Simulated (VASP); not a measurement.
Here is a VASP 6.6.1 calculation.

The input POSCAR:

```
BP
1.0
    0.0000000000      2.0692763451      2.0692763451
    2.0692763451      0.0000000000      2.0692763451
    2.0692763451      2.0692763451      0.0000000000
B P
1 1
Direct
    0.0000000000      0.0000000000      0.0000000000
    0.2500000000      0.2500000000      0.2500000000
```

The input INCAR.step1:

```
PREC = Accurate
ENCUT = 550
ISMEAR = 0
SIGMA = 0.01
LREAL = F
LASPH = T
NELM = 120
NBANDS = 11
GGA = PE
ALGO = Normal
EDIFF = 1E-5
LWAVE = T
LCHARG = F
GGA_COMPAT = F
```

INCAR.step2

```
PREC = Accurate
ENCUT = 550
EDIFF = 1E-6
ISMEAR = 0
SIGMA = 0.01
LREAL = F
LASPH = T
NELM = 120
ALGO = Normal
ISIF = 2
LWAVE = F
LCHARG = F
METAGGA = R2SCAN
LMIXTAU = T
NBANDS = 11
ISTART = 1
GGA_COMPAT = F
```

File KPOINTS:

```
regular mesh
0
Gamma
  10 10 10
```

Potentials or basis: VASP PAW PBE potentials, release 64 (B, P).

Command:

```console
$ cat potpaw_PBE.64/B/POTCAR potpaw_PBE.64/P/POTCAR > POTCAR
$ cp INCAR.step1 INCAR
$ mpirun -np 1 vasp_std > vasp.out
$ cp INCAR.step2 INCAR
$ mpirun -np 1 vasp_std > vasp.out
```

(1) What does it give for the pressure?

(2) Estimate the band gap on the k mesh.

Answers

(1) 76.3 GPa.

(2) 0.93 eV (least direct gap 4.30 eV).

Caveat: the cell stands under pressure; the PAW data sets were made with another functional, which shifts forces and pressure a little.

Timing: the r2SCAN single point behind this (2 atoms in its input) took 28 s of wall time on one MPI rank of Intel Xeon 8481C. The host was shared with other jobs.
